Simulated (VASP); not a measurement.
Runs of VASP 6.6.1 on Be5Se2S3 (an interface model). The cell holds layers of an interface, 20 atoms: a = 3.627 Å, b = 3.627 Å, c = 24.117 Å, α = 90.00°, β = 90.00°, γ = 90.00°. 

| level | k mesh | smearing | gap on the mesh (eV) | pressure (GPa) | largest force (eV/Å) |
| --- | --- | --- | --- | --- | --- |
| PBEsol | 4 × 4 × 1 | fermi-dirac 0.05 eV | 1.55 | -1.6 | 2.29 |
| PBEsol+D3(BJ) | 4 × 4 × 1 | fermi-dirac 0.05 eV | 1.55 | -4.0 | 2.28 |
| PBE | 1 × 1 × 1 | fermi-dirac 0.05 eV | - | 24.6 | 1.97 |
| PBEsol | 1 × 1 × 2 | fermi-dirac 0.05 eV | (b) | 23.0 | 1.88 |
| revPBE | 4 × 4 × 1 | methfessel-paxton 0.05 eV | 1.75 | (a) | 2.36 |

Alike in all rows: task single point; potentials or basis VASP PAW PBE potentials, release 64 (Be, S, Se); no spin polarisation; cell as given; cutoff (eV) 520.

Fill in the values left out.

(a) 2.0; (b) 1.24.

Caveats: all runs use coarse meshes; the PAW data sets were made with another functional, which shifts forces and pressure a little (at least some runs).

A k mesh can miss the band edges, and the runs leave out spin-orbit coupling on Se.

Wall-clock times with 20 atoms in the input: PBE single point, 79 s; PBEsol single point (2 runs), 2.9 to 13 min each; PBEsol+D3(BJ) single point, 12 min; revPBE single point, 14 min. They ran on one MPI rank of Intel Xeon 8259CL. Each time covers all that its run computed. The hosts were shared with other jobs, which can slow a run.
